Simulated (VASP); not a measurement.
Runs of VASP 6.6.1 on PPt. The structure is that of space group F-43m (No. 216), or close to it. The cells are those of the table. 

| level | U | cell | smearing | gap on the mesh (eV) | pressure (GPa) |
| --- | --- | --- | --- | --- | --- |
| PBE | - | a = 3.764 Å, angles 60.0°, 2 atoms | gaussian 0.05 eV | none | 3.0 |
| r2SCAN | - | a = 3.789 Å, angles 60.0°, 2 atoms | gaussian 0.05 eV | none | -2.9 |
| r2SCAN+U | Pt d U = 5.0 eV | a = 3.764 Å, angles 60.0°, 2 atoms | tetrahedron | none | -6.3 |
| r2SCAN | - | a = 3.764, b = 3.745 Å, angles 60.2, 60.3, 60.2°, 2 atoms | gaussian 0.05 eV | none | -0.1 |
| r2SCAN | - | a = 3.764 Å, angles 60.0°, 2 atoms | gaussian 0.05 eV | none | -0.1 |
| r2SCAN | - | a = 3.850 Å, angles 60.0°, 2 atoms | gaussian 0.05 eV | none | -8.7 |
| r2SCAN | - | a = 3.713 Å, angles 60.0°, 2 atoms | gaussian 0.05 eV | none | (b) |
| r2SCAN | - | a = 3.814 Å, angles 60.0°, 2 atoms | gaussian 0.05 eV | none | (a) |
| r2SCAN | - | a = 3.739 Å, angles 60.0°, 2 atoms | gaussian 0.05 eV | none | 3.1 |

Alike in all rows: task single point; potentials or basis VASP PAW PBE potentials, release 64 (Pt, P); no spin polarisation; k mesh 12 × 12 × 12; cutoff (eV) 520.

Question: Estimate the missing entries.

Answer: (a) -5.5; (b) 6.6.

Caveats: spin-orbit coupling is left out, which moves the levels of the heavy elements; the PAW data sets were made with another functional, which shifts forces and pressure a little (some runs); U without spin polarisation on a metal has little footing (some runs); the U is typed as a test and isn't derived for this compound (some runs); tetrahedron occupations give inexact forces and stress in metals (some runs).

A k mesh can miss the band edges, and the runs leave out spin-orbit coupling on Pt.

A gap of «none» marks levels without a gap at the run's occupations.

Wall time of the runs with 2 atoms in the input: PBE single point, 32 s; r2SCAN+U single point, 98 s; r2SCAN single point (7 runs), 75 s to 7.1 min each. They ran on one MPI rank of Intel Xeon Platinum 8488C (Sapphire Rapids). Launch command: `mpirun -np 1 vasp_std > vasp.out`. Each time covers all that its run computed. The hosts were shared with other jobs.
